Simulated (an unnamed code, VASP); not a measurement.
Rb in VASP and in the unnamed code

File INCAR:

```
  PREC = Accurate
  ENCUT = 500
  EDIFF = 1E-6
  ISMEAR = 0
  SIGMA = 0.05
  LREAL = False
  LASPH = True
  NELM = 120
  ALGO = Normal
  ISIF = 2
  LWAVE = False
  LCHARG = False
  GGA = PE
  NBANDS = 10
  GGA_COMPAT = False
```

KPOINTS

```
Automatic mesh
0
Gamma
  10 10 10
```

POSCAR

```
Rb
1.0
    0.0000000000      3.5768493009      3.5768493009
    3.5768493009      0.0000000000      3.5768493009
    3.5768493009      3.5768493009      0.0000000000
Rb
1
Direct
    0.0000000000      0.0000000000      0.0000000000
```

Input for the unnamed code:

```yaml
crystal:
  lattice:
    - [0.0, 3.5768493009, 3.5768493009]
    - [3.5768493009, 0.0, 3.5768493009]
    - [3.5768493009, 3.5768493009, 0.0]
  atoms:
    - { symbol: Rb, position: [0.0, 0.0, 0.0] }
basis:
  ecutwfc: 600
  ecutrho_ratio: 5
kpoints:
  mp_grid: { grid: [10, 10, 10] }
hamiltonian:
  xc: pbe
scf:
  occupations: { method: gaussian, width: 0.05 }
output:
  forces: true
  stress: true
  eigenvalues: true
```

Alike in both runs: task single point; functional PBE; k mesh 10 × 10 × 10; occupations gaussian, width 0.05 eV; no spin polarisation.

|  | VASP | unnamed code |
| --- | --- | --- |
| version | VASP 6.6.1 | unnamed code |
| potentials or method | VASP PAW PBE potentials, release 64 (Rb_sv) | scalar-relativistic, plane waves, PAW |
| plane-wave cutoff (eV) | 500 | 600 |
| valence electrons in the cell | 9 | 9 |

|  | VASP | unnamed code | unnamed code less VASP |
| --- | --- | --- | --- |
| pressure (GPa) | 0.0 | 0.0 | 0.00 |
